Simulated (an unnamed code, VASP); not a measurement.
FeGe: VASP beside the unnamed code

```
CELL_PARAMETERS angstrom
4.89682 0.00000 0.00000
-2.44841 4.24077 0.00000
0.00000 0.00000 3.98103
ATOMIC_POSITIONS crystal
Fe 0.50000 0.00000 0.00000
Fe 0.50000 0.50000 0.00000
Fe 0.00000 0.50000 0.00000
Ge 0.00000 0.00000 0.00000
Ge 0.33333 0.66667 0.50000
Ge 0.66667 0.33333 0.50000
```

Alike in both runs: functional PBEsol; k mesh 8 × 8 × 8; occupations gaussian, width 0.05 eV; collinear spin.

The unnamed code relaxed the structure, and its values are those at the end. VASP's run is a single point on that final structure, the one shown.

|  | VASP | unnamed code |
| --- | --- | --- |
| version | VASP 6.6.1 | unnamed code |
| potentials or method | VASP PAW PBE potentials, release 64 (Fe, Ge_d) | scalar-relativistic, plane waves, PAW |
| plane-wave cutoff (eV) | 520 | 420 |
| valence electrons in the cell | 66 | 90 |

```csv
,VASP,unnamed code,unnamed code less VASP
gap on the k mesh at the Fermi level (eV),none,none,-
pressure (GPa),0.2,0.0,-0.15
net moment per atom (μB),0.64,0.64,+0.002
size of the moment on the site where the two differ most (μB),0.07,0.06,-0.019
```

VASP's potentials were made for PBE, not for PBEsol. Site moments also hang on the region over which each program counts them. A gap of «none» marks a metal or a gap that the smearing closes. VASP's potentials hold 66 valence electrons a cell and the unnamed code's 90, so a difference there can come from the potentials and not from the codes.

How long it took:

|  | VASP | unnamed code |
| --- | --- | --- |
| wall time | not given | 64 s |
| run on | 1 core | 4 threads |
| processor | AMD EPYC 7R13 (Zen 3) | Arm Neoverse V2 |
| launch command | `mpirun -np 1 vasp_std > vasp.out` | `dft run input.yaml --threads 4 --pin off --max-ram 7168MiB --backend cpu --events-out ev --progress --plain --runs-dir out` |

Each time is that of a single run on a shared host, so it is rough. The unnamed code's time covers its whole relaxation, of 6 steps. The unnamed code was a development build. These times show the scale of the cost.
